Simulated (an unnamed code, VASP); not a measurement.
MnO: VASP beside the unnamed code

```
CELL_PARAMETERS angstrom
0.00000 2.23228 2.23228
2.23228 0.00000 2.23228
2.23228 2.23228 0.00000
ATOMIC_POSITIONS crystal
Mn 0.00000 0.00000 0.00000
O 0.25000 0.25000 0.25000
```

Alike in both runs: task relaxation of cell and atoms; functional PBE; k mesh 14 × 14 × 14; occupations fermi-dirac, width 0.05 eV; collinear spin.

|  | VASP | unnamed code |
| --- | --- | --- |
| version | VASP 6.6.1 | unnamed code |
| potentials or method | VASP PAW PBE potentials, release 64 (Mn_pv, O) | PAW with the unnamed code's default frozen-core files, scalar-relativistic |
| plane-wave cutoff (eV) | 600 | 420 |
| valence electrons in the cell | 19 | 21 |

|  | VASP | unnamed code | unnamed code less VASP |
| --- | --- | --- | --- |
| net moment per atom (μB) | 2.50 | 2.50 | 0.000 |
| size of the moment on the site where the two differ most (μB) | 4.43 | 3.98 | -0.448 |
| relaxed volume (Å³/atom) | 13.86 | 13.83 | -0.030 |
| relaxed cell length with the largest relative difference (Å) | 3.397 | 3.394 | -0.0025 |

Site moments also hang on the region over which each program counts them. VASP's potentials hold 19 valence electrons a cell and the unnamed code's 21, so a difference there can come from the potentials and not from the codes.

Noted on VASP's run: the volume moved by over 15 %.
